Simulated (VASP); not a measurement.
A run of VASP 6.6.1 is set up as follows.

POSCAR

```
Pd
1.0
    0.0000000000      1.9465000000      1.9465000000
    1.9465000000      0.0000000000      1.9465000000
    1.9465000000      1.9465000000      0.0000000000
Pd
1
Direct
    0.0000000000      0.0000000000      0.0000000000
```

The input INCAR.step1:

```
PREC = Accurate
ENCUT = 550
ISMEAR = 0
SIGMA = 0.05
LREAL = False
LASPH = True
NELM = 120
NBANDS = 11
GGA = PE
ALGO = Normal
EDIFF = 1E-5
LWAVE = True
LCHARG = False
GGA_COMPAT = False
```

The input INCAR.step2:

```
PREC = Accurate
ENCUT = 550
EDIFF = 1E-6
ISMEAR = 0
SIGMA = 0.05
LREAL = False
LASPH = True
NELM = 120
ALGO = Normal
ISIF = 2
LWAVE = False
LCHARG = True
METAGGA = R2SCAN
LMIXTAU = True
LELF = True
LVHAR = True
NBANDS = 11
ISTART = 1
GGA_COMPAT = False
```

KPOINTS

```
regular mesh
0
Gamma
  12 12 12
```

Potentials or basis: VASP PAW PBE potentials, release 64 (Pd).

The run is started by

```bash
$ cat potpaw_PBE.64/Pd/POTCAR > POTCAR
$ cp INCAR.step1 INCAR
$ mpirun -np 1 vasp_std > vasp.out
$ cp INCAR.step2 INCAR
$ mpirun -np 1 vasp_std > vasp.out
```

Q: Predict the band gap on the k mesh.

A: Zero (bands 5 and 6 overlap by 1.68 eV).

Q: What does it give for the pressure?

A: 2.6 GPa.

Caveat: the PAW data sets were made with another functional, which shifts forces and pressure a little.

Timing: the r2SCAN single point behind this took 59 s of wall time on one MPI rank of Intel Xeon (Emerald Rapids). The host was shared, so the time is rough.
